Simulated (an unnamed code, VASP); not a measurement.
Two plane-wave programs on Fe

POSCAR

```
Fe
1.0
    0.0000000000      1.8210000000      1.8210000000
    1.8210000000      0.0000000000      1.8210000000
    3.6420000000      3.6420000000      0.0000000000
Fe
2
Direct
    0.0000000000      0.0000000000      0.0000000000
    0.0000000000      0.0000000000      0.5000000000
```

INCAR.step1

```
SYSTEM = Fe
PREC = Accurate
ENCUT = 660
ISMEAR = -1
SIGMA = 0.05
LREAL = .FALSE.
LASPH = .TRUE.
NELM = 200
ISPIN = 2
MAGMOM = 4 4
LMAXMIX = 4
NBANDS = 19
GGA = PE
ALGO = Normal
EDIFF = 1E-5
LWAVE = .TRUE.
LCHARG = .FALSE.
GGA_COMPAT = .FALSE.
```

The input INCAR.step2:

```
SYSTEM = Fe
PREC = Accurate
ENCUT = 660
EDIFF = 1E-6
ISMEAR = -1
SIGMA = 0.05
LREAL = .FALSE.
LASPH = .TRUE.
NELM = 200
ALGO = Normal
ISIF = 2
LWAVE = .FALSE.
LCHARG = .FALSE.
ISPIN = 2
MAGMOM = 4 4
LORBIT = 11
LMAXMIX = 4
METAGGA = R2SCAN
LMIXTAU = .TRUE.
NBANDS = 19
ISTART = 1
GGA_COMPAT = .FALSE.
```

The input KPOINTS:

```
Automatic mesh
0
G
  14 14 7
  0 0 0
```

Input for the unnamed code:

```yaml
crystal:
  lattice:
    - [0.0, 1.821, 1.821]
    - [1.821, 0.0, 1.821]
    - [3.642, 3.642, 0.0]
  atoms:
    - { symbol: Fe, position: [0.0, 0.0, 0.0], spin: 4.0 }
    - { symbol: Fe, position: [0.0, 0.0, 0.5], spin: 4.0 }
magnetization:
  spin_polarized: true
hamiltonian:
  xc: r2scan
  pseudopotentials: { kind: paw }
basis:
  ecutwfc: 500
kpoints:
  mp_grid: { grid: [14, 14, 7] }
scf:
  occupations: { method: fermi_dirac, width: 0.05 }
  lower_state_search: "off"
output:
  forces: true
  stress: true
```

Alike in both runs: task single point; functional r2SCAN; k mesh 14 × 14 × 7; occupations fermi-dirac, width 0.05 eV; collinear spin.

|  | VASP | unnamed code |
| --- | --- | --- |
| version | VASP 6.6.1 | unnamed code |
| potentials or method | VASP PAW PBE potentials, release 64 (Fe) | PAW, plane waves, scalar-relativistic |
| plane-wave cutoff (eV) | 660 | 500 |
| valence electrons in the cell | 16 | 32 |

The unnamed code gave:

| Quantity | Value |
| --- | --- |
| pressure (GPa) | 0.2 |
| net moment per atom (μB) | 2.78 |
| size of the moment on the site where the two differ most (μB) | 2.91 |

Question: What did VASP give for the same quantities?

Answer: Pressure (GPa): -0.3; net moment per atom (μB): 2.78; size of the moment on the site where the two differ most (μB): 2.83.

VASP's potentials were made for PBE, not for r2SCAN. Site moments also hang on the region over which each program counts them. VASP's potentials hold 16 valence electrons a cell and the unnamed code's 32, so a difference there can come from the potentials and not from the codes. The unnamed code's warnings: stability check not made.
